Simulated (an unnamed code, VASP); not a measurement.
TiO2 in VASP and in the unnamed code

```xyz
6
Lattice="-1.9456 1.9456 4.6130 1.9456 -1.9456 4.6130 1.9456 1.9456 -4.6130" Properties=species:S:1:pos:R:3 pbc="T T T"
Ti    0.0000    1.9456    2.3065
Ti    0.0000    0.0000    0.0000
O     0.0000    1.9456    0.3518
O     0.0000    0.0000    7.2713
O     0.0000    0.0000    1.9548
O     0.0000    1.9456    4.2613
```

Change from the starting cell: epitaxial_xy strain +3.0%.

Alike in both runs: task single point; functional PBE; k mesh 10 × 10 × 10; occupations fermi-dirac, width 0.02 eV; no spin polarisation.

|  | VASP | unnamed code |
| --- | --- | --- |
| version | VASP 6.6.1 | unnamed code |
| potentials or method | VASP PAW PBE potentials, release 64 (Ti_sv, O) | plane waves, PAW |
| plane-wave cutoff (eV) | 520 | 420 |
| valence electrons in the cell | 48 | 48 |

```csv
,VASP,unnamed code,unnamed code less VASP
gap on the k mesh at the Fermi level (eV),1.92,1.94,+0.024
pressure (GPa),-0.7,-1.3,-0.65
"traceless stress, the component that is largest in VASP (GPa)",6.36,6.15,-0.213
rms of the force components (eV/Å),0.075,0.058,-0.0170
```

Atom by atom the forces differ by 0.017 eV/Å (rms over components). The functional is the same, so the differences come from potentials, cutoffs and numerics.

Time and hardware:

- unnamed code: 4.9 s of wall time on 2 threads of an AMD EPYC 7R13 (Zen 3), started by `dft run input.yaml --threads 2 --pin off --max-ram 20275MiB --backend cpu --events-out ev --progress --plain --runs-dir out`.

Each time is that of a single run on a shared host, so it is rough. A time includes anything else that the run computed. The unnamed code was a development build. These times show the scale of the cost.
